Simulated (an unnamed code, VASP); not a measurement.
## P: VASP beside the unnamed code

The input INCAR:

```
  PREC = Accurate
  ENCUT = 520
  EDIFF = 1E-7
  ISMEAR = 0
  SIGMA = 0.05
  LREAL = F
  LASPH = T
  NELM = 60
  ALGO = Normal
  ISIF = 2
  LWAVE = F
  LCHARG = T
  GGA = PS
  LELF = T
  LVHAR = T
  NBANDS = 18
```

Contents of KPOINTS:

```
regular mesh
0
Gamma
  8 1 6
```

The input POSCAR:

```
P
1.0
    3.2837277200      0.0000000000      0.0000000000
    0.0000000000     34.8570309900      0.0000000000
    0.0000000000      0.0000000000      4.4931221687
P
4
Direct
    0.0000000000      0.9702614300      0.5921507200
    0.0000000000      0.0297385700      0.4078492800
    0.5000000000      0.0297385700      0.0921507200
    0.5000000000      0.9702614300      0.9078492800
```

Input for the unnamed code:

```yaml
crystal:
  lattice:
    - [3.28372772, 0.0, 0.0]
    - [0.0, 34.85703099, 0.0]
    - [0.0, 0.0, 4.4931221687]
  atoms:
    - { symbol: P, position: [0.0, 0.97026143, 0.59215072] }
    - { symbol: P, position: [0.0, 0.02973857, 0.40784928] }
    - { symbol: P, position: [0.5, 0.02973857, 0.09215072] }
    - { symbol: P, position: [0.5, 0.97026143, 0.90784928] }
basis:
  ecutwfc: 420
kpoints:
  mp_grid: { grid: [8, 1, 6] }
hamiltonian:
  xc: pbesol
scf:
  occupations: { method: gaussian, width: 0.05 }
output:
  forces: true
  stress: true
  eigenvalues: true
```

Change from the starting cell: strain -0.0300 x Voigt [0, 0, 1, 0, 0, 0], atoms carried along.

Alike in both runs: task single point; functional PBEsol; k mesh 8 × 1 × 6; occupations gaussian, width 0.05 eV; no spin polarisation.

|  | VASP | unnamed code |
| --- | --- | --- |
| version | VASP 6.6.1 | unnamed code |
| potentials or method | VASP PAW PBE potentials, release 64 (P) | scalar-relativistic, plane waves, PAW |
| plane-wave cutoff (eV) | 520 | 420 |
| valence electrons in the cell | 20 | 20 |

The unnamed code gave:

* gap on the k mesh at the Fermi level (eV): 0.72
* least direct gap on the mesh (eV): 0.72
* rms of the force components (eV/Å): 0.431

Problem. What did VASP give for the same quantities?

Solution. gap on the k mesh at the Fermi level (eV): 0.73; least direct gap on the mesh (eV): 0.73; rms of the force components (eV/Å): 0.422.

VASP's potentials were made for PBE, not for PBEsol. Atom by atom the forces differ by 0.011 eV/Å (rms over components).

Time and hardware:

- unnamed code: 9.6 s of wall time on 1 thread of an Arm Neoverse V1, started by `dft run input.yaml --threads 1 --pin off --max-ram 2560MiB --backend cpu --events-out ev --progress --plain --runs-dir out`.

Each run was timed once on a host shared with other jobs, which can slow it. A time includes anything else that the run computed. The unnamed code was a development build. These times show the scale of the cost.
